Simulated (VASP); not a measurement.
## Li8Nb8O25 (a cell with a defect): single point with PBE

The system is Li8Nb8O25 (a cell with a defect).

```
Li Nb O
1.0
     2.59495    1.49820    4.67222
    -5.18990    2.99639    9.34445
     0.00000   -5.99278    9.34445
Li Nb O
8 8 25
Direct
  0.78349 0.33251 0.35485
  0.21392 0.11657 0.10806
  0.70760 0.35897 0.86321
  0.20756 0.11232 0.60778
  0.69987 0.86316 0.36278
  0.21837 0.60882 0.10671
  0.71419 0.86267 0.86156
  0.28275 0.63476 0.62146
  0.00165 0.49740 0.49909
  0.50226 0.24929 0.24985
  0.99507 0.50792 0.99564
  0.48422 0.25255 0.75346
  0.98839 0.00440 0.50401
  0.50191 0.75720 0.24386
  0.00225 0.00101 0.99617
  0.49292 0.75257 0.74919
  0.26723 0.31764 0.44478
  0.65085 0.44401 0.12822
  0.88763 0.14489 0.31985
  0.38658 0.07336 0.38970
  0.78520 0.18688 0.07327
  0.15406 0.38814 0.18719
  0.28395 0.32420 0.93842
  0.64805 0.44058 0.63843
  0.89145 0.13489 0.82068
  0.38855 0.06814 0.89249
  0.77448 0.19522 0.57247
  0.13178 0.37787 0.69988
  0.28476 0.83561 0.43739
  0.64014 0.94144 0.13597
  0.88549 0.63661 0.32195
  0.28743 0.60530 0.45079
  0.79066 0.70072 0.05930
  0.13976 0.88177 0.19871
  0.28205 0.81946 0.94670
  0.63532 0.94500 0.63640
  0.89738 0.64159 0.81232
  0.39109 0.57036 0.88895
  0.71528 0.69691 0.57629
  0.12584 0.89227 0.69830
  0.49203 0.54008 0.32760
```

- Program: VASP 6.6.1
- Task: single point
- Functional: PBE
- Potentials or basis: VASP PAW PBE potentials, release 64 (Li_sv, Nb_sv, O)
- Cutoff: 520 eV
- k mesh: 1 × 1 × 1, shifted
- Occupations: gaussian, width 0.01 eV
- Spin: no spin polarisation

```json
{
  "Largest force": "0.274 eV/Å",
  "Band gap on the k mesh": "3.11 eV"
}
```

Forces in eV/Å, atoms in the order of the input:
```
Li   0.009 -0.001 -0.008
Li   0.007  0.003 -0.003
Li   0.001  0.001 -0.010
Li  -0.001 -0.001 -0.005
Li   0.009  0.007 -0.003
Li  -0.001  0.000 -0.001
Li   0.002 -0.001 -0.003
Li   0.006  0.003 -0.006
Nb  -0.007 -0.016  0.036
Nb   0.005 -0.004  0.051
Nb   0.011 -0.015  0.013
Nb   0.023  0.033  0.061
Nb  -0.001  0.004  0.028
Nb  -0.012  0.020  0.051
Nb   0.022  0.005  0.041
Nb  -0.005 -0.017  0.043
O    0.005  0.001 -0.025
O    0.021  0.015 -0.012
O   -0.003 -0.001 -0.019
O   -0.008  0.001 -0.012
O   -0.001 -0.004 -0.004
O    0.000  0.030 -0.019
O   -0.029  0.001 -0.001
O    0.021 -0.006 -0.018
O   -0.001 -0.005 -0.011
O   -0.010 -0.020 -0.030
O    0.001 -0.025  0.004
O   -0.011  0.012 -0.008
O   -0.028  0.009  0.018
O    0.001 -0.016 -0.013
O   -0.006 -0.008 -0.019
O   -0.168 -0.169  0.136
O    0.005 -0.010 -0.010
O   -0.011  0.017 -0.022
O   -0.008  0.023 -0.004
O    0.018 -0.013 -0.002
O   -0.022 -0.007 -0.015
O   -0.003 -0.001 -0.011
O    0.009 -0.007 -0.013
O    0.002  0.009 -0.020
O    0.158  0.153 -0.154
```

Levels at points of the mesh, in eV from the valence-band top:
```
           k point  band 135  band 136  band 137  band 138  band 139  band 140  band 141  band 142  band 143  band 144
(0.25, 0.25, 0.25)     -0.57     -0.50     -0.47     -0.31      0.00      3.11      3.23      3.28      3.39      3.51
```

It took 3.7 min on 1 thread of Intel(R) Xeon(R) Platinum 8488C (Sapphire Rapids), with other jobs on the host, peak memory 0.63 GiB.

Caveat: the k points lie up to 1.14 Å⁻¹ apart, too coarse for converged energies, forces and pressures.
